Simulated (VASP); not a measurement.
# Nb (Im-3m) in VASP: single point with r2SCAN+rVV10

Aim: the single point of Nb with r2SCAN+rVV10.

Everything below comes from runs of VASP 6.6.1. Logs are shortened: lines on timing, memory, paths and dates and some standing lists are left out, and cuts for length are marked.

## (1) The cell of the first run

Symmetry: Im-3m, No. 229, cubic system. The conventional cell has a = 3.296 Å, b = 3.296 Å, c = 3.296 Å, α = 90.00°, β = 90.00°, γ = 90.00°. Nb (site symmetry m-3m) has 14 Nb at 2.85 to 3.30 Å within 3.8 Å.

## (2) Single point, r2SCAN+rVV10

File POSCAR:

```
Nb
1.0
   -1.6478402796      1.6478402796      1.6478402796
    1.6478402796     -1.6478402796      1.6478402796
    1.6478402796      1.6478402796     -1.6478402796
Nb
1
Direct
    0.0000000000      0.0000000000      0.0000000000
```

File INCAR.step1:

```
SYSTEM = Nb
  ALGO = Normal
  EDIFF = 1E-5
  ENCUT = 550
  GGA = PE
  GGA_COMPAT = .False.
  ISMEAR = 0
  LASPH = .True.
  LCHARG = .False.
  LREAL = .False.
  LWAVE = .True.
  NBANDS = 12
  NELM = 120
  PREC = Accurate
  SIGMA = 0.1
```

File INCAR.step2:

```
SYSTEM = Nb
  ALGO = Normal
  BPARAM = 11.95
  CPARAM = 0.0093
  EDIFF = 1E-6
  ENCUT = 550
  GGA_COMPAT = .False.
  ISIF = 2
  ISMEAR = 0
  ISTART = 1
  IVDW_NL = 2
  LASPH = .True.
  LCHARG = .False.
  LMIXTAU = .True.
  LREAL = .False.
  LUSE_VDW = .True.
  LWAVE = .False.
  METAGGA = R2SCAN
  NBANDS = 12
  NELM = 120
  PREC = Accurate
  SIGMA = 0.1
```

File KPOINTS:

```
k-points
0
Gamma
  18 18 18
  0 0 0
```

Potentials or basis: VASP PAW PBE potentials, release 64 (Nb_sv).

The run is started by

```
> cat potpaw_PBE.64/Nb_sv/POTCAR > POTCAR
> cp INCAR.step1 INCAR
> mpirun -np 1 vasp_std > vasp.out
> cp INCAR.step2 INCAR
> mpirun -np 1 vasp_std > vasp.out
```

OUTCAR:

```text
SYSTEM = Nb
   BPARAM = 11.95
   EDIFF = 1E-6
   ENCUT = 550
   ISIF = 2
   ISMEAR = 0
   ISTART = 1
   IVDW_NL = 2
   LASPH = .True.
   LREAL = .False.
   METAGGA = R2SCAN
   NELM = 120
   PREC = Accurate

 ion  position               nearest neighbor table
   1  0.000  0.000  0.000-

  LATTYP: Found a body centered cubic cell.
 ALAT       =     3.2956805592

  Lattice vectors:

 A1 = (  -1.6478402796,   1.6478402796,   1.6478402796)
 A2 = (   1.6478402796,  -1.6478402796,   1.6478402796)
 A3 = (   1.6478402796,   1.6478402796,  -1.6478402796)

Analysis of symmetry for initial positions (statically):
=====================================================================
 Subroutine PRICEL returns:
 Original cell was already a primitive cell.

 Routine SETGRP: Setting up the symmetry group for a
 body centered cubic supercell.

 Subroutine GETGRP returns: Found 48 space group operations
 (whereof 48 operations were pure point group operations)
 out of a pool of 48 trial point group operations.

The static configuration has the point symmetry O_h .

Analysis of symmetry for dynamics (positions and initial velocities):
=====================================================================
 Subroutine PRICEL returns:
 Original cell was already a primitive cell.

 Routine SETGRP: Setting up the symmetry group for a
 body centered cubic supercell.

 Subroutine GETGRP returns: Found 48 space group operations
 (whereof 48 operations were pure point group operations)
 out of a pool of 48 trial point group operations.

The dynamic configuration has the point symmetry O_h .

 Subroutine INISYM returns: Found 48 space group operations
 (whereof 48 operations are pure point group operations),
 and found     1 'primitive' translations

----------------------------------------------------------------------------------------

                                     Primitive cell

  volume of cell :      17.8980

  direct lattice vectors                    reciprocal lattice vectors
    -1.647840280  1.647840280  1.647840280     0.000000000  0.303427466  0.303427466
     1.647840280 -1.647840280  1.647840280     0.303427466  0.000000000  0.303427466
     1.647840280  1.647840280 -1.647840280     0.303427466  0.303427466  0.000000000

  length of vectors
     2.854143087  2.854143087  2.854143087     0.429111237  0.429111237  0.429111237
[... 85 lines left out ...]
   ISIF   =      2    stress and relaxation
   ISYM   =      2    0-nonsym 1-usesym 2-fastsym
   POTIM  = 0.5000    time-step for ionic-motion
   TEBEG  =    0.0;   TEEND  =   0.0 temperature during run
   PSTRESS=    0.0 pullay stress
   NELECT =      13.0000    total number of electrons
   NUPDOWN=      -1.0000    fix difference up-down
   EMIN   =  10.00;   EMAX   =-10.00  energy-range for DOS
   EFERMI =   0.00;   METHOD = LEGACY
   ISMEAR =     0;   SIGMA  =   0.10  broadening in eV -4-tet -1-fermi 0-gaus
   EFERMI_NEDOS =   21; number of points for ismear=-14 and -15
   IALGO  =     38    algorithm
   IMIX   =      4    mixing-type and parameters
     AMIX     =   0.40;   BMIX     =  1.00
     AMIX_MAG =   1.60;   BMIX_MAG =  1.00
  volume/ion in A,a.u.               =      17.90       120.78
  Fermi-wavevector in a.u.,A,eV,Ry     =   1.471592  2.780906 29.464557  2.165584
  Thomas-Fermi vector in A             =   2.586709
   LORBIT       =      0    0 simple, 1 ext, 2 COOP (PROOUT), +10 PAW based schemes
   METAGGA = R2SCAN    functional components
   LHFCALC =     F    Hartree Fock is set to
   AEXX    =    0.0000 exact exchange contribution
   IVDW_NL    =     2    kernel type
   BPARAM     =11.9500
   IVDW    =     0    specifies the selected vdW correction
   LEPSILON=     F    determine dielectric tensor
   LRPA    =     F    only Hartree local field effects (RPA)
 non-spin polarized calculation
 Gauss-broadening in eV      SIGMA  =   0.10
  energy-cutoff  :      550.00
  volume of cell :       17.90
 maximum number of plane-waves:       541
 NGX is ok and might be reduce to    24

 number of electron      13.0000001 magnetization

 Free energy of the ion-electron system (eV)
  ---------------------------------------------------
  ext. energy  EPLUGINS =         0.00000000
  ---------------------------------------------------
  free energy    TOTEN  =       -24.63352014 eV

  energy without entropy =      -24.62558148  energy(sigma->0) =      -24.62955081

 E-fermi :  11.1901     XC(G=0): -13.6849

 val. band max:       11.1897700714   @ k =   0.2778   0.0556   0.0556
 cond. band min:      11.2080940859   @ k =  -0.3333   0.4444   0.0556
 fundamental gap:      0.0183240145
 Fermi energy:        11.1900769063

 k-point     1 :       0.0000    0.0000    0.0000
  band No.  band energies     occupation
      1     -44.9180      2.00000
      2     -19.4424      2.00000
      3     -19.4424      2.00000
      4     -19.4424      2.00000
      5       4.9008      2.00000
      6      11.6580      0.00000
      7      11.6580      0.00000
      8      11.6580      0.00000
      9      14.8031      0.00000
     10      14.8031      0.00000
     11      26.0963      0.00000
     12      26.0963      0.00000
[... 331 lines left out ...]
 k-point    24 :       0.3889    0.1111    0.0000
  band No.  band energies     occupation
      1     -44.6416      2.00000
      2     -20.8300      2.00000
      3     -19.9465      2.00000
      4     -19.5206      2.00000
      5       7.6828      2.00000
      6       9.6191      2.00000
      7      12.3167      0.00000
      8      14.6544      0.00000
      9      15.8017      0.00000
     10      18.3011      0.00000
     11      23.8374      0.00000
     12      24.4316      0.00000

 [... further k-points ...]

------------------------ aborting loop because EDIFF is reached ----------------------------------------

  FORCE on cell =-STRESS in cart. coord.  units (eV):
  Direction    XX          YY          ZZ          XY          YZ          ZX
  --------------------------------------------------------------------------------------
  -------------------------------------------------------------------------------------
  Total        0.0024457      0.0024457      0.0024457      0.0000000      0.0000000      0.0000000
  in kB        0.2189341      0.2189341      0.2189341      0.0000000      0.0000000      0.0000000
  external PRESSURE =       0.2189341 kB  Pullay stress =       0.0000000 kB

 VOLUME and BASIS-vectors are now :
 -----------------------------------------------------------------------------
  energy-cutoff  :      550.00
  volume of cell :       17.90
      direct lattice vectors                 reciprocal lattice vectors
    -1.647840280  1.647840280  1.647840280     0.000000000  0.303427466  0.303427466
     1.647840280 -1.647840280  1.647840280     0.303427466  0.000000000  0.303427466
     1.647840280  1.647840280 -1.647840280     0.303427466  0.303427466  0.000000000

 POSITION                                       TOTAL-FORCE (eV/Angst)
 -----------------------------------------------------------------------------------
      0.00000      0.00000      0.00000        -0.000000      0.000000      0.000000
 -----------------------------------------------------------------------------------
    total drift:                                0.000000      0.000000     -0.000000

  FREE ENERGIE OF THE ION-ELECTRON SYSTEM (eV)
  ---------------------------------------------------
  free  energy   TOTEN  =       -24.6335201366 eV

  energy  without entropy=      -24.6255814758  energy(sigma->0) =      -24.62955081
```

It took 92 s on 1 thread of Intel Xeon 8481C, shared host; peak memory 0.25 GiB.

Results:

```yaml
Free_energy: -24.6335 eV
Pressure: 0.0 GPa
Band_gap_on_the_k_mesh: zero (an odd number of electrons rules out a gap without spin polarisation)
```

Caveat: the PAW data sets were made with another functional, which shifts forces and pressure a little.
